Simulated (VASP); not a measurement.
Here is a VASP 6.6.1 calculation.

Contents of INCAR:

```
  ALGO = Normal
  EDIFF = 1E-6
  ENCUT = 600
  GGA = PE
  GGA_COMPAT = F
  ISIF = 2
  ISMEAR = 0
  LASPH = T
  LCHARG = F
  LREAL = F
  LWAVE = F
  NBANDS = 44
  NELM = 120
  PREC = Accurate
  SIGMA = 0.01
```

File KPOINTS:

```
k-points
0
Gamma
  6 4 6
```

Contents of POSCAR:

```
SiO2
1.0
    5.0424857746      0.0000000000     -0.0234378117
    0.0000000000      8.3982244916      0.0000000000
   -2.5006756707      0.0000000000      4.4600123833
Si O
4 8
Direct
    0.5927610635      0.9385475297      0.3289754538
    0.4072389365      0.4385475297      0.6710245462
    0.2637609627      0.0639531791      0.6709752322
    0.7362390373      0.5639531791      0.3290247678
    0.9027534344      0.0411045867      0.4348623274
    0.0972465656      0.5411045867      0.5651376726
    0.3342193225      0.0012373041     -0.0000360892
    0.5321384891      0.4614079738      0.4349270379
    0.3433766301      0.2512504266      0.6867630989
    0.6657806775      0.5012373041      1.0000360892
    0.4678615109      0.9614079738      0.5650729621
    0.6566233699      0.7512504266      0.3132369011
```

Potentials or basis: VASP PAW PBE potentials, release 64 (Si, O).

Launch:

```console
$ cat potpaw_PBE.64/Si/POTCAR potpaw_PBE.64/O/POTCAR > POTCAR
$ mpirun -np 1 vasp_std > vasp.out
```

**Question.** What does it give for the band gap on the k mesh?

**Answer.** 5.52 eV (least direct gap 5.55 eV).

**Question.** Predict the largest force.

**Answer.** 0.018 eV/Å.

**Question.** What does it give for the pressure?

**Answer.** -0.1 GPa.

Forces on the atoms (eV/Å):
```
Si  -0.008 -0.015 -0.003
Si   0.008 -0.015  0.003
Si  -0.008  0.015  0.003
Si   0.008  0.015 -0.003
O   -0.002 -0.009  0.004
O    0.002 -0.009 -0.004
O    0.008  0.000  0.000
O    0.002  0.009  0.004
O    0.000  0.000 -0.002
O   -0.008  0.000  0.000
O   -0.002  0.009 -0.004
O    0.000  0.000  0.002
```

A k mesh can miss the band edges.

The PBE single point behind this (12 atoms in its input) took 18 min (wall time) on one MPI rank of Intel Xeon 8259CL. The host was shared with other jobs, which can slow a run.
